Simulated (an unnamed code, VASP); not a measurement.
One calculation of BiRh2, two programs

```
Bi Rh
1.0
     0.00000    3.06152    3.06152
     3.06152    0.00000    3.06152
     3.06152    3.06152    0.00000
Bi Rh
1 2
Direct
  0.00000 0.00000 0.00000
  0.25000 0.25000 0.25000
  0.75000 0.75000 0.75000
```

Alike in both runs: task single point; functional r2SCAN; k mesh 5 × 5 × 5; occupations methfessel-paxton of order 1, width 0.01 eV; no spin polarisation.

|  | VASP | unnamed code |
| --- | --- | --- |
| version | VASP 6.6.1 | unnamed code |
| potentials or method | VASP PAW PBE potentials, release 64 (Bi_d, Rh_pv) | PAW plane waves |
| plane-wave cutoff (eV) | 550 | 500 |
| valence electrons in the cell | 45 | 49 |

VASP gave:

```
gap on the k mesh at the Fermi level (eV) : none
pressure (GPa)                            : 3.5
```

Question: Which values does the unnamed code return?

Answer: gap on the k mesh at the Fermi level (eV): none; pressure (GPa): 2.8.

VASP's potentials were made for PBE, not for r2SCAN. A gap of «none» marks a metal or a gap that the smearing closes. VASP's potentials hold 45 valence electrons a cell and the unnamed code's 49, so a difference there can come from the potentials and not from the codes.

Neither program's run includes spin-orbit coupling.

Cost of the runs:

- unnamed code: 2 s of wall time on 1 thread of an Intel Xeon 6975P-C (Granite Rapids), started by `dft run input.yaml --threads 1 --pin off --max-ram 2560MiB --backend cpu --events-out ev --progress --plain --runs-dir out`.

Each run was timed once on a host shared with other jobs, which can slow it. A run may also have computed things that aren't shown. The unnamed code was a development build. These times show the scale of the cost.
